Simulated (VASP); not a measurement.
# Si21H8Cl4 in VASP: notebook

Runs on Si21H8Cl4. Level: LDA. Tasks: single point.

Everything below comes from runs of VASP 6.6.1. Logs are shortened: lines on timing, memory, paths and dates and some standing lists are left out, and cuts for length are marked.

## 1. The cell of the first run

The cell holds a slab with vacuum, 33 atoms: a = 7.679 Å, b = 7.679 Å, c = 20.256 Å, α = 90.00°, β = 90.00°, γ = 90.00°.

## 2. Single point, LDA

INCAR

```
PREC = Accurate
ENCUT = 400
EDIFF = 1E-6
ISMEAR = 0
SIGMA = 0.05
LREAL = Auto
LASPH = True
NELM = 120
ALGO = Normal
ISIF = 2
LWAVE = False
LCHARG = False
NBANDS = 82
GGA_COMPAT = False
NELMDL = -8
```

KPOINTS

```
Automatic mesh
0
Gamma
  2 2 1
```

POSCAR

```
Si21H8Cl4
1.0
    7.6791800000      0.0000000000      0.0000000000
    0.0000000000      7.6791800000      0.0000000000
    0.0000000000      0.0000000000     20.2555000000
H Si Cl
8 21 4
Direct
    0.4093920100      0.0000000000      0.0493693100
    0.0906079700      0.0000000000      0.0493693100
    0.9093919800      0.0000000000      0.0493693100
    0.5906079500      0.0000000000      0.0493693100
    0.4093920100      0.4999999800      0.0493693100
    0.0906079700      0.4999999800      0.0493693100
    0.9093919800      0.4999999800      0.0493693100
    0.5906079500      0.4999999800      0.0493693100
    0.2499999900      0.0000000000      0.0920984400
    0.7499999700      0.0000000000      0.0920984400
    0.2499999900      0.4999999800      0.0920984400
    0.7499999700      0.4999999800      0.0920984400
    0.2541824596      0.2495575217      0.1548949266
    0.7458041843      0.2496430918      0.1548987968
    0.2529969885      0.7506038868      0.1600071333
    0.7471807730      0.7506392627      0.1600151579
   -0.0000324837      0.2353407548      0.2150121608
    0.4999942844      0.2612693726      0.2224507102
    0.0001274400      0.7523747018      0.2251329731
    0.5000721400      0.7514030751      0.2310402035
    0.0000903953      0.0042873658      0.2920498175
    0.4999520061      0.0163036580      0.2899036018
    0.0001198919      0.4837580008      0.2766536537
    0.5000639999      0.4973309960      0.2999765835
    0.2503366892      0.1000338012      0.3475232492
    0.7496937015      0.0999907850      0.3474390070
    0.2282625266      0.4075471381      0.3470691795
    0.7718944436      0.4074813206      0.3470063533
   -0.0000835366      0.4720249531      0.4234679961
    0.2713975727      0.0421974754      0.4467186473
   -0.0006146614      0.7389831497      0.4295813548
   -0.2716891512      0.0424896640      0.4466636553
   -0.0002055454      0.3798518764      0.5180379196
```

Potentials or basis: VASP PAW LDA potentials, release 64 (H, Si, Cl).

Run with:

```
$ cat potpaw_LDA.64/H/POTCAR potpaw_LDA.64/Si/POTCAR potpaw_LDA.64/Cl/POTCAR > POTCAR
$ mpirun -np 1 vasp_std > vasp.out
```

OUTCAR:

```text
PREC = Accurate
   ENCUT = 400
   EDIFF = 1E-6
   ISMEAR = 0
   LREAL = Auto
   LASPH = True
   NELM = 120
   ISIF = 2
   NELMDL = -8

 ion  position               nearest neighbor table
   1  0.409  0.000  0.049-   9 1.50
   2  0.091  0.000  0.049-   9 1.50
   3  0.909  0.000  0.049-  10 1.50
   4  0.591  0.000  0.049-  10 1.50
   5  0.409  0.500  0.049-  11 1.50
   6  0.091  0.500  0.049-  11 1.50
   7  0.909  0.500  0.049-  12 1.50
   8  0.591  0.500  0.049-  12 1.50
   9  0.250  0.000  0.092-   1 1.50   2 1.50  13 2.30  15 2.36
  10  0.750  0.000  0.092-   3 1.50   4 1.50  14 2.30  16 2.36
  11  0.250  0.500  0.092-   5 1.50   6 1.50  13 2.31  15 2.37
  12  0.750  0.500  0.092-   7 1.50   8 1.50  14 2.31  16 2.37
  13  0.254  0.250  0.155-   9 2.30  17 2.30  11 2.31  18 2.33
  14  0.746  0.250  0.155-  10 2.30  17 2.30  12 2.31  18 2.33
  15  0.253  0.751  0.160-  19 2.35   9 2.36  11 2.37  20 2.38
  16  0.747  0.751  0.160-  19 2.35  10 2.36  12 2.37  20 2.38
  17  1.000  0.235  0.215-  23 2.28  14 2.30  13 2.30  21 2.36
  18  0.500  0.261  0.222-  22 2.32  14 2.33  13 2.33  24 2.40
  19  0.000  0.752  0.225-  23 2.31  15 2.35  16 2.35  21 2.36
  20  0.500  0.751  0.231-  22 2.36  15 2.38  16 2.38  24 2.40
  21  0.000  0.004  0.292-  25 2.34  26 2.34  19 2.36  17 2.36
  22  0.500  0.016  0.290-  18 2.32  26 2.33  25 2.33  20 2.36
  23  0.000  0.484  0.277-  17 2.28  19 2.31  28 2.33  27 2.33  29 2.98
  24  0.500  0.497  0.300-  28 2.40  27 2.40  18 2.40  20 2.40
  25  0.250  0.100  0.348-  30 2.06  22 2.33  21 2.34  27 2.37
  26  0.750  0.100  0.347-  32 2.06  22 2.33  21 2.34  28 2.37
  27  0.228  0.408  0.347-  23 2.33  25 2.37  29 2.39  24 2.40
  28  0.772  0.407  0.347-  23 2.33  26 2.37  29 2.39  24 2.40
  29  1.000  0.472  0.423-  33 2.04  31 2.05  28 2.39  27 2.39  23 2.98
  30  0.271  0.042  0.447-  25 2.06
  31  0.999  0.739  0.430-  29 2.05
  32  0.728  0.042  0.447-  26 2.06
  33  1.000  0.380  0.518-  29 2.04

  LATTYP: Found a simple tetragonal cell.
 ALAT       =     7.6791800000
 C/A-ratio  =     2.6377165270

  Lattice vectors:

 A1 = (   7.6791800000,   0.0000000000,   0.0000000000)
 A2 = (   0.0000000000,   7.6791800000,   0.0000000000)
 A3 = (   0.0000000000,   0.0000000000,  20.2555000000)

Analysis of symmetry for initial positions (statically):
=====================================================================
 Subroutine PRICEL returns:
 Original cell was already a primitive cell.

 Routine SETGRP: Setting up the symmetry group for a
 simple tetragonal supercell.
[... 164 lines left out ...]
   IBRION =     -1    ionic relax: 0-MD 1-quasi-New 2-CG
   NFREE  =      0    steps in history (QN), initial steepest desc. (CG)
   ISIF   =      2    stress and relaxation
   ISYM   =      2    0-nonsym 1-usesym 2-fastsym
   POTIM  = 0.5000    time-step for ionic-motion
   TEBEG  =    0.0;   TEEND  =   0.0 temperature during run
   PSTRESS=    0.0 pullay stress
   NELECT =     120.0000    total number of electrons
   NUPDOWN=      -1.0000    fix difference up-down
   EMIN   =  10.00;   EMAX   =-10.00  energy-range for DOS
   EFERMI =   0.00;   METHOD = LEGACY
   ISMEAR =     0;   SIGMA  =   0.05  broadening in eV -4-tet -1-fermi 0-gaus
   EFERMI_NEDOS =   21; number of points for ismear=-14 and -15
   IALGO  =     38    algorithm
   IMIX   =      4    mixing-type and parameters
     AMIX     =   0.40;   BMIX     =  1.00
     AMIX_MAG =   1.60;   BMIX_MAG =  1.00
  volume/ion in A,a.u.               =      36.20       244.26
  Fermi-wavevector in a.u.,A,eV,Ry     =   0.761046  1.438169  7.880376  0.579191
  Thomas-Fermi vector in A             =   1.860199
   LORBIT       =      0    0 simple, 1 ext, 2 COOP (PROOUT), +10 PAW based schemes
   GGA     = CA    functional components
   LHFCALC =     F    Hartree Fock is set to
   AEXX    =    0.0000 exact exchange contribution
   IVDW    =     0    specifies the selected vdW correction
   LEPSILON=     F    determine dielectric tensor
   LRPA    =     F    only Hartree local field effects (RPA)
 non-spin polarized calculation
 Gauss-broadening in eV      SIGMA  =   0.05
  energy-cutoff  :      400.00
  volume of cell :     1194.46
 maximum number of plane-waves:     21715
   NGX = 25   NGY = 25   NGZ = 67

 number of electron     119.9999985 magnetization

 Free energy of the ion-electron system (eV)
  ---------------------------------------------------
  ext. energy  EPLUGINS =         0.00000000
  ---------------------------------------------------
  free energy    TOTEN  =      -162.34854069 eV

  energy without entropy =     -162.34854069  energy(sigma->0) =     -162.34854069

 E-fermi :  -0.8111     XC(G=0):  -4.9868

 val. band max:       -1.0750918538   @ k =   0.0000   0.5000   0.0000
 cond. band min:       0.0719470143   @ k =   0.0000   0.0000   0.0000
 fundamental gap:      1.1470388681
 Fermi energy:        -0.8110949547

 k-point     1 :       0.0000    0.0000    0.0000
  band No.  band energies     occupation
      1     -16.8998      2.00000
      2     -16.3748      2.00000
      3     -16.2625      2.00000
      4     -16.1704      2.00000
      5     -12.3193      2.00000
      6     -11.2453      2.00000
[... 289 lines left out ...]
     71       2.6006      0.00000
     72       2.7350      0.00000
 [bands above 72 left out]

------------------------ aborting loop because EDIFF is reached ----------------------------------------

  FORCE on cell =-STRESS in cart. coord.  units (eV):
  Direction    XX          YY          ZZ          XY          YZ          ZX
  --------------------------------------------------------------------------------------
  -------------------------------------------------------------------------------------
  Total        8.2641975     -0.5662231     -0.4516116      0.0037396      0.0360485      0.0079910
  in kB       11.0850742     -0.7594960     -0.6057634      0.0050160      0.0483532      0.0107186
  external PRESSURE =       3.2399383 kB  Pullay stress =       0.0000000 kB

 VOLUME and BASIS-vectors are now :
 -----------------------------------------------------------------------------
  energy-cutoff  :      400.00
  volume of cell :     1194.46
      direct lattice vectors                 reciprocal lattice vectors
     7.679180000  0.000000000  0.000000000     0.130222237  0.000000000  0.000000000
     0.000000000  7.679180000  0.000000000     0.000000000  0.130222237  0.000000000
     0.000000000  0.000000000 20.255500000     0.000000000  0.000000000  0.049369307

 POSITION                                       TOTAL-FORCE (eV/Angst)
 -----------------------------------------------------------------------------------
      3.14379      0.00000      1.00000        -0.477022     -0.118523     -0.095620
      0.69579      0.00000      1.00000         0.461416     -0.040993      0.044427
      6.98338      0.00000      1.00000        -0.461648     -0.040341      0.044041
      4.53538      0.00000      1.00000         0.476598     -0.119153     -0.094837
      3.14379      3.83959      1.00000        -0.458471      0.068473     -0.029556
      0.69579      3.83959      1.00000         0.467537      0.088930     -0.008595
[... 25 lines left out ...]
      5.59283      0.32629      9.04740         0.005847      0.001348     -0.020101
      7.67760      2.91695     10.49312         0.001053     -0.000096     -0.020234
 -----------------------------------------------------------------------------------
    total drift:                                0.000507      0.000536      0.010335

  FREE ENERGIE OF THE ION-ELECTRON SYSTEM (eV)
  ---------------------------------------------------
  free  energy   TOTEN  =      -162.3485406943 eV

  energy  without entropy=     -162.3485406943  energy(sigma->0) =     -162.34854069
```

OSZICAR:

```text
N       E                     dE             d eps       ncg     rms          rms(c)
DAV:   1     0.578934290437E+03    0.57893E+03   -0.36111E+04   656   0.901E+02
DAV:   2    -0.810263722355E+02   -0.65996E+03   -0.63138E+03   872   0.193E+02
DAV:   3    -0.164612566630E+03   -0.83586E+02   -0.82108E+02   760   0.664E+01
[... 24 lines left out ...]
DAV:  28    -0.162348524416E+03   -0.42936E-05   -0.11935E-06   608   0.227E-03    0.822E-04
DAV:  29    -0.162348532078E+03   -0.76625E-05   -0.28228E-07   512   0.167E-03    0.285E-03
DAV:  30    -0.162348538078E+03   -0.59997E-05   -0.28504E-07   536   0.113E-03    0.943E-04
DAV:  31    -0.162348539696E+03   -0.16185E-05   -0.12539E-07   504   0.879E-04    0.152E-03
DAV:  32    -0.162348540694E+03   -0.99802E-06   -0.51021E-08   512   0.562E-04
   1 F= -.16234854E+03 E0= -.16234854E+03  d E =-.551041E-14
```

stdout:

```text
POSCAR found type information on POSCAR H SiCl
 POSCAR found :  3 types and      33 ions
 scaLAPACK will be used
 LDA part: xc-table for (Slater(with rela. corr.)+CA(PZ))
 , standard interpolation
 POSCAR, INCAR and KPOINTS ok, starting setup
 FFT: planning ... GRIDC
 FFT: planning ... GRID_SOFT
 FFT: planning ... GRID
 WAVECAR not read
 entering main loop
```

Run time: 21 min. Hardware: 1 thread of Oxide Virtual Turin-like, shared host; peak memory 0.59 GiB.

Results:

* Free energy: -162.3485 eV
* Largest force: 0.501 eV/Å
* Band gap on the k mesh: 1.15 eV (least direct gap 1.26 eV)

Forces in eV/Å, atoms in the order of the input:
```
H   -0.477 -0.119 -0.096
H    0.461 -0.041  0.044
H   -0.462 -0.040  0.044
H    0.477 -0.119 -0.095
H   -0.458  0.068 -0.030
H    0.468  0.089 -0.009
H   -0.468  0.088 -0.009
H    0.458  0.069 -0.029
Si   0.428 -0.231 -0.001
Si  -0.426 -0.225  0.002
Si   0.021  0.226  0.082
Si  -0.020  0.232  0.081
Si  -0.001  0.002  0.004
Si  -0.001 -0.009  0.003
Si   0.001  0.003 -0.002
Si  -0.002  0.000  0.000
Si   0.005 -0.003 -0.011
Si  -0.002  0.005  0.004
Si  -0.002  0.000 -0.005
Si  -0.001 -0.002  0.002
Si  -0.003 -0.003  0.000
Si   0.002 -0.003 -0.004
Si   0.000  0.010  0.000
Si   0.000 -0.002 -0.005
Si   0.005 -0.007  0.027
Si  -0.004 -0.006  0.031
Si   0.006  0.006  0.006
Si  -0.010  0.003  0.004
Si   0.001  0.020  0.028
Cl  -0.006  0.000 -0.021
Cl   0.003 -0.012 -0.006
Cl   0.006  0.001 -0.020
Cl   0.001  0.000 -0.020
```

Levels at points of the mesh, in eV from the valence-band top:
```tsv
k point	band 58	band 59	band 60	band 61	band 62	band 63
(0.00, 0.00, 0.00)	-0.50	-0.36	-0.12	1.15	1.37	1.59
(0.50, 0.00, 0.00)	-0.42	-0.41	-0.23	1.64	2.07	2.10
(0.00, 0.50, 0.00)	-0.62	-0.21	0.00	1.44	1.61	2.07
(0.50, 0.50, 0.00)	-0.82	-0.45	-0.16	1.60	2.32	2.35
```

Caveat: there is no dipole correction, which matters where the two faces differ.

## 3. Single point, LDA

INCAR

```
SYSTEM = Si21H8Cl4
PREC = Accurate
ENCUT = 400
EDIFF = 1E-6
ISMEAR = 0
SIGMA = 0.05
LREAL = Auto
LASPH = .TRUE.
NELM = 120
ALGO = Normal
ISIF = 2
LWAVE = .FALSE.
LCHARG = .TRUE.
LELF = .TRUE.
LVHAR = .TRUE.
NBANDS = 82
GGA_COMPAT = .FALSE.
NELMDL = -8
```

KPOINTS

```
regular mesh
0
G
  2 2 1
  0 0 0
```

POSCAR

```
Si21H8Cl4
1.0
    7.6791800000      0.0000000000      0.0000000000
    0.0000000000      7.6791800000      0.0000000000
    0.0000000000      0.0000000000     20.2555000000
H Si Cl
8 21 4
Direct
    0.4093920184      0.0000000000      0.0493693071
    0.0906079816      0.0000000000      0.0493693071
    0.9093920184      0.0000000000      0.0493693071
    0.5906079816      0.0000000000      0.0493693071
    0.4093920184      0.5000000000      0.0493693071
    0.0906079816      0.5000000000      0.0493693071
    0.9093920184      0.5000000000      0.0493693071
    0.5906079816      0.5000000000      0.0493693071
    0.2500000000      0.0000000000      0.0920984424
    0.7500000000      0.0000000000      0.0920984424
    0.2500000000      0.5000000000      0.0920984424
    0.7500000000      0.5000000000      0.0920984424
    0.2541824778      0.2495575048      0.1548949174
    0.7458042395      0.2496430608      0.1548988176
    0.2529969346      0.7506038405      0.1600071092
    0.7471808188      0.7506392610      0.1600151564
   -0.0000324253      0.2353407525      0.2150121695
    0.4999942702      0.2612694324      0.2224506924
    0.0001274876      0.7523747327      0.2251329762
    0.5000721431      0.7514031446      0.2310402113
    0.0000903742      0.0042873067      0.2920498136
    0.4999519480      0.0163036939      0.2899035817
    0.0001199347      0.4837580315      0.2766536496
    0.5000639391      0.4973309650      0.2999765989
    0.2503367547      0.1000338578      0.3475232406
    0.7496937173      0.0999907542      0.3474390166
    0.2282625228      0.4075471600      0.3470691911
    0.7718943950      0.4074812675      0.3470063440
   -0.0000836027      0.4720250079      0.4234679963
    0.2713975971      0.0421974742      0.4467186690
   -0.0006146490      0.7389831987      0.4295813483
   -0.2716891647      0.0424896929      0.4466636716
   -0.0002054907      0.3798518852      0.5180379156
```

Potentials or basis: VASP PAW LDA potentials, release 64 (H, Si, Cl).

Run with:

```
$ cat potpaw_LDA.64/H/POTCAR potpaw_LDA.64/Si/POTCAR potpaw_LDA.64/Cl/POTCAR > POTCAR
$ mpirun -np 1 vasp_std > vasp.out
```

OUTCAR:

```text
SYSTEM = Si21H8Cl4
   PREC = Accurate
   ENCUT = 400
   EDIFF = 1E-6
   ISMEAR = 0
   LREAL = Auto
   LASPH = .TRUE.
   NELM = 120
   ISIF = 2
   NELMDL = -8

 ion  position               nearest neighbor table
   1  0.409  0.000  0.049-   9 1.50
   2  0.091  0.000  0.049-   9 1.50
   3  0.909  0.000  0.049-  10 1.50
   4  0.591  0.000  0.049-  10 1.50
   5  0.409  0.500  0.049-  11 1.50
   6  0.091  0.500  0.049-  11 1.50
   7  0.909  0.500  0.049-  12 1.50
   8  0.591  0.500  0.049-  12 1.50
   9  0.250  0.000  0.092-   1 1.50   2 1.50  13 2.30  15 2.36
  10  0.750  0.000  0.092-   3 1.50   4 1.50  14 2.30  16 2.36
  11  0.250  0.500  0.092-   5 1.50   6 1.50  13 2.31  15 2.37
  12  0.750  0.500  0.092-   7 1.50   8 1.50  14 2.31  16 2.37
  13  0.254  0.250  0.155-   9 2.30  17 2.30  11 2.31  18 2.33
  14  0.746  0.250  0.155-  10 2.30  17 2.30  12 2.31  18 2.33
  15  0.253  0.751  0.160-  19 2.35   9 2.36  11 2.37  20 2.38
  16  0.747  0.751  0.160-  19 2.35  10 2.36  12 2.37  20 2.38
  17  1.000  0.235  0.215-  23 2.28  14 2.30  13 2.30  21 2.36
  18  0.500  0.261  0.222-  22 2.32  14 2.33  13 2.33  24 2.40
  19  0.000  0.752  0.225-  23 2.31  15 2.35  16 2.35  21 2.36
[... 248 lines left out ...]
  band No.  band energies     occupation
      1     -16.8998      2.00000
      2     -16.3748      2.00000
      3     -16.2625      2.00000
      4     -16.1704      2.00000
      5     -12.3193      2.00000
      6     -11.2453      2.00000
[... 289 lines left out ...]
     71       2.6006      0.00000
     72       2.7350      0.00000
 [bands above 72 left out]

------------------------ aborting loop because EDIFF is reached ----------------------------------------

  FORCE on cell =-STRESS in cart. coord.  units (eV):
  Direction    XX          YY          ZZ          XY          YZ          ZX
  --------------------------------------------------------------------------------------
  -------------------------------------------------------------------------------------
  Total        8.2641793     -0.5662154     -0.4516475      0.0037326      0.0360753      0.0079831
  in kB       11.0850498     -0.7594856     -0.6058115      0.0050066      0.0483892      0.0107080
  external PRESSURE =       3.2399176 kB  Pullay stress =       0.0000000 kB

 VOLUME and BASIS-vectors are now :
 -----------------------------------------------------------------------------
  energy-cutoff  :      400.00
  volume of cell :     1194.46
      direct lattice vectors                 reciprocal lattice vectors
     7.679180000  0.000000000  0.000000000     0.130222237  0.000000000  0.000000000
     0.000000000  7.679180000  0.000000000     0.000000000  0.130222237  0.000000000
     0.000000000  0.000000000 20.255500000     0.000000000  0.000000000  0.049369307

 POSITION                                       TOTAL-FORCE (eV/Angst)
 -----------------------------------------------------------------------------------
      3.14379      0.00000      1.00000        -0.477022     -0.118523     -0.095619
      0.69580      0.00000      1.00000         0.461416     -0.040992      0.044427
      6.98338      0.00000      1.00000        -0.461650     -0.040340      0.044042
      4.53539      0.00000      1.00000         0.476598     -0.119153     -0.094836
      3.14379      3.83959      1.00000        -0.458471      0.068474     -0.029555
      0.69580      3.83959      1.00000         0.467538      0.088930     -0.008595
[... 25 lines left out ...]
      5.59283      0.32629      9.04740         0.005848      0.001348     -0.020102
      7.67760      2.91695     10.49312         0.001052     -0.000095     -0.020235
 -----------------------------------------------------------------------------------
    total drift:                                0.000508      0.000536      0.010335

  FREE ENERGIE OF THE ION-ELECTRON SYSTEM (eV)
  ---------------------------------------------------
  free  energy   TOTEN  =      -162.3485407369 eV

  energy  without entropy=     -162.3485407369  energy(sigma->0) =     -162.34854074
```

stdout:

```text
POSCAR found type information on POSCAR H SiCl
 POSCAR found :  3 types and      33 ions
 scaLAPACK will be used
 LDA part: xc-table for (Slater(with rela. corr.)+CA(PZ))
 , standard interpolation
 POSCAR, INCAR and KPOINTS ok, starting setup
 FFT: planning ... GRIDC
 FFT: planning ... GRID_SOFT
 FFT: planning ... GRID
 WAVECAR not read
 entering main loop
```

Run time: 23 min. Hardware: 1 thread of Oxide Virtual Turin-like, shared host; peak memory 0.59 GiB.

What came out:

```
Free energy            : -162.3485 eV
Largest force          : 0.501 eV/Å
Band gap on the k mesh : 1.15 eV (least direct gap 1.26 eV)
```

Forces in eV/Å, atoms in the order of the input:
```
H   -0.477 -0.119 -0.096
H    0.461 -0.041  0.044
H   -0.462 -0.040  0.044
H    0.477 -0.119 -0.095
H   -0.458  0.068 -0.030
H    0.468  0.089 -0.009
H   -0.468  0.088 -0.009
H    0.458  0.069 -0.029
Si   0.428 -0.231 -0.001
Si  -0.426 -0.225  0.002
Si   0.021  0.226  0.082
Si  -0.020  0.232  0.081
Si  -0.001  0.002  0.004
Si  -0.001 -0.009  0.003
Si   0.001  0.003 -0.002
Si  -0.002  0.000  0.000
Si   0.005 -0.003 -0.011
Si  -0.002  0.005  0.004
Si  -0.002  0.000 -0.005
Si  -0.001 -0.002  0.002
Si  -0.003 -0.003  0.000
Si   0.002 -0.003 -0.004
Si   0.000  0.010  0.000
Si   0.000 -0.002 -0.005
Si   0.005 -0.007  0.027
Si  -0.004 -0.006  0.031
Si   0.006  0.006  0.006
Si  -0.010  0.003  0.004
Si   0.001  0.020  0.028
Cl  -0.006  0.000 -0.021
Cl   0.003 -0.012 -0.006
Cl   0.006  0.001 -0.020
Cl   0.001  0.000 -0.020
```

Caveat: there is no dipole correction, which matters where the two faces differ.
